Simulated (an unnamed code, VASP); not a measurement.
**Li in VASP and in the unnamed code**

```
CELL_PARAMETERS angstrom
3.13969 0.00000 0.00000
-1.56984 2.71905 0.00000
0.00000 0.00000 10.23131
ATOMIC_POSITIONS crystal
Li 0.00000 0.00000 0.00000
Li 0.00000 0.00000 0.50000
Li 0.33333 0.66667 0.25000
Li 0.66667 0.33333 0.75000
```

Alike in both runs: task single point; functional r2SCAN; k mesh 13 × 13 × 4; occupations fermi-dirac, width 0.1 eV; no spin polarisation.

```csv
,VASP,unnamed code
version,VASP 6.6.1,unnamed code
potentials or method,"VASP PAW PBE potentials, release 64 (Li_sv)","plane waves (500 eV) with PAW, scalar-relativistic"
plane-wave cutoff (eV),830,500
valence electrons in the cell,12,12
```

VASP gave:

| Property | Result |
| --- | --- |
| pressure (GPa) | -0.7 |
| traceless stress, the component that is largest in VASP (GPa) | 0.09 |

Estimate the unnamed code's values.

pressure (GPa): -0.5; traceless stress, the component that is largest in VASP (GPa): 0.06.

VASP's potentials were made for PBE, not for r2SCAN.

Run times:

- unnamed code: 12 s of wall time on 1 thread of an Intel Xeon Platinum 8259CL (Skylake/Cascade Lake), started by `dft run input.yaml --threads 1 --pin off --max-ram 3584MiB --backend cpu --events-out ev --progress --plain --runs-dir out`.

Each run was timed once on a host shared with other jobs, which can slow it. A time includes anything else that the run computed. The unnamed code was a development build. These times show the scale of the cost.
